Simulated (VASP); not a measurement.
Runs of VASP 6.6.1 on BaTiO3. Symmetry: R3m, No. 160, trigonal system. The conventional cell has a = 5.655 Å, b = 5.655 Å, c = 6.955 Å, α = 90.00°, β = 90.00°, γ = 120.00°. Ba (site symmetry 3m) has 12 O at 2.79 to 2.89 Å and 8 Ti at 3.37 to 3.59 Å within 3.7 Å. Within 2.5 Å of Ti (site symmetry 3m) lie 6 O at 1.87 to 2.14 Å. O (site symmetry m) has 2 Ti at 1.87 to 2.14 Å within 2.5 Å. 

```csv
U,gap on the mesh (eV),pressure (GPa),largest force (eV/Å)
Ti d U = 1.0 eV,2.89,4.8,0.54
Ti d U = 5.0 eV,3.38,8.5,1.65
Ti d U = 3.0 eV,3.12,(a),1.09
Ti d U = 7.0 eV,3.66,(b),2.22
```

Alike in all rows: task single point; level r2SCAN+U; potentials or basis VASP PAW PBE potentials, release 64 (Ba_sv, Ti_sv, O); no spin polarisation; cell as given; k mesh 6 × 6 × 6; cutoff (eV) 520; smearing gaussian 0.01 eV.

Problem. Estimate the missing entries.

Solution. (a) 6.6; (b) 10.4.

Caveats: the cell stands under pressure; the PAW data sets were made with another functional, which shifts forces and pressure a little; spin-orbit coupling is left out, which moves the levels of the heavy elements.

A k mesh can miss the band edges, and the runs leave out spin-orbit coupling on Ba.

Run times: 4 timed runs behind this (r2SCAN+U single point; inputs of 5 atoms) took 91 s to 1.7 min of wall time each, on one MPI rank of Intel Xeon 6975P-C (Granite Rapids). Launch command: `mpirun -np 1 vasp_std > vasp.out`. The hosts were shared, so the times are rough.
